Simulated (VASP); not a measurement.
Write the native input for VASP 6.6.1 that does the following.

* Task: relaxation of cell and atoms
* Functional: r2SCAN
* Potentials or basis: VASP PAW PBE potentials, release 64 (Pt, O, V_sv)
* Cutoff: 600 eV
* k mesh: 8 × 8 × 8
* Occupations: methfessel-paxton, width 0.0137 eV
* Spin: no spin polarisation
* Dipole correction: no
* Further INCAR settings: ALGO = Normal; EDIFF = 1e-07; IBRION = 2; EDIFFG = -0.01; NSW = 100; ISIF = 3

VPtO2:

```
Pt O V
1.0
     2.97855    0.00000    0.00000
    -1.48928    2.57950    0.00000
    -1.48928    0.85983    6.07321
Pt O V
1 2 1
Direct
  0.00000 0.00000 0.00000
  0.11120 0.88880 0.33360
  0.88880 0.11120 0.66640
  0.50000 0.50000 0.50000
```

These files were run (other wordings do the same):

POSCAR

```
VPtO2
1.0
    2.9785509000      0.0000000000      0.0000000000
   -1.4892759500      2.5795036500      0.0000000000
   -1.4892759500      0.8598308500      6.0732120700
Pt O V
1 2 1
Direct
    0.0000000000      0.0000000000      0.0000000000
    0.1112000000      0.8888000000      0.3336000000
    0.8888000000      0.1112000000      0.6664000000
    0.5000000000      0.5000000000      0.5000000000
```

INCAR.step1

```
PREC     = Accurate       # precision mode
ENCUT    = 600            # plane-wave cutoff, eV
ISMEAR   = 1              # smearing method
SIGMA    = 0.0137         # smearing width, eV
LREAL    = F              # projectors in reciprocal space
LASPH    = T              # aspherical terms in the spheres
NELM     = 100            # most SCF steps
GGA      = PE             # functional
ALGO     = Normal         # electronic algorithm
EDIFF    = 1E-4           # SCF threshold, eV
LWAVE    = T              # write WAVECAR
LCHARG   = F              # write CHGCAR
```

INCAR.step2

```
PREC     = Accurate       # precision mode
ENCUT    = 600            # plane-wave cutoff, eV
EDIFF    = 1E-7           # SCF threshold, eV
ISMEAR   = 1              # smearing method
SIGMA    = 0.0137         # smearing width, eV
LREAL    = F              # projectors in reciprocal space
LASPH    = T              # aspherical terms in the spheres
NELM     = 100            # most SCF steps
ALGO     = Normal         # electronic algorithm
ISIF     = 3              # what is computed and relaxed
LWAVE    = F              # write WAVECAR
LCHARG   = F              # write CHGCAR
METAGGA  = R2SCAN         # meta-GGA
LMIXTAU  = T            
IBRION   = 2              # ionic algorithm
NSW      = 100            # ionic steps
EDIFFG   = -0.01          # ionic threshold
ISTART   = 1
```

KPOINTS

```
regular mesh
0
Gamma
  8 8 8
```

Potentials or basis: VASP PAW PBE potentials, release 64 (Pt, O, V_sv).

Command:

```bash
$ cat potpaw_PBE.64/Pt/POTCAR potpaw_PBE.64/O/POTCAR potpaw_PBE.64/V_sv/POTCAR > POTCAR
$ cp INCAR.step1 INCAR
$ mpirun -np 1 vasp_std > vasp.out
$ cp INCAR.step2 INCAR
$ mpirun -np 1 vasp_std > vasp.out
```

Results of the run:

| Item | Value |
| --- | --- |
| Relaxed volume | 10.72 Å³/atom |
| Relaxed cell | a = 2.783 Å, b = 2.783 Å, c = 6.591 Å, α = 77.81°, β = 102.19°, γ = 120.00° |
| Space group after relaxing (to 0.1 Å) | R-3m (No. 166) |
| Energy gained by relaxing | 107.1 meV/atom |
| Ionic steps | 13 |
| Pressure after relaxing | 0.1 GPa |
| Band gap on the k mesh | zero (an odd number of electrons rules out a gap without spin polarisation) |

Caveat: the PAW data sets were made with another functional, which shifts forces and pressure a little; spin-orbit coupling is left out, which moves the levels of the heavy elements; an odd number of electrons without spin polarisation forces a metal; a magnetic or distorted state may lie lower; the run has no spin polarisation; semilocal functionals often make such compounds metallic where correlation or magnetic order opens a gap, which also shifts bond lengths.

Run time: 35 min on 1 thread of Intel(R) Xeon(R) Platinum 8488C (Sapphire Rapids), on a shared host, peak memory 0.26 GiB.
